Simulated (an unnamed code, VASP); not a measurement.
AsPt2: VASP beside the unnamed code

```
As Pt
1.0
     2.87316   -0.14741    2.37488
    -2.51123    2.79778    0.38590
    -3.04666   -3.27635    3.42303
As Pt
1 2
Direct
  0.57396 0.95658 0.04662
  0.88438 0.69220 0.31938
  0.28467 0.33484 0.85027
```

Alike in both runs: task single point; functional PBE; k mesh 3 × 3 × 1; no spin polarisation.

```csv
,VASP,unnamed code
version,VASP 6.6.1,unnamed-code development build
potentials or method,"VASP PAW PBE potentials, release 64 (As, Pt), cutoff 500 eV","all-electron full-potential LAPW, scalar-relativistic"
occupations,"fermi-dirac, width 0.15 eV",fermi-dirac
```

The unnamed code gave:

| Property | Result |
| --- | --- |
| pressure (GPa) | -4.6 |
| traceless stress, the component that is largest in VASP (GPa) | -4.04 |
| rms of the force components (eV/Å) | 0.932 |

Question: What did VASP give for the same quantities?

Answer: Pressure (GPa): -4.6; traceless stress, the component that is largest in VASP (GPa): -4.08; rms of the force components (eV/Å): 0.942.

Atom by atom the forces differ by 0.013 eV/Å (rms over components). The unnamed code ran all-electron here, and VASP with PAW potentials.

The k mesh is coarse, so the values compare programs but aren't converged. Spin-orbit coupling is off throughout.
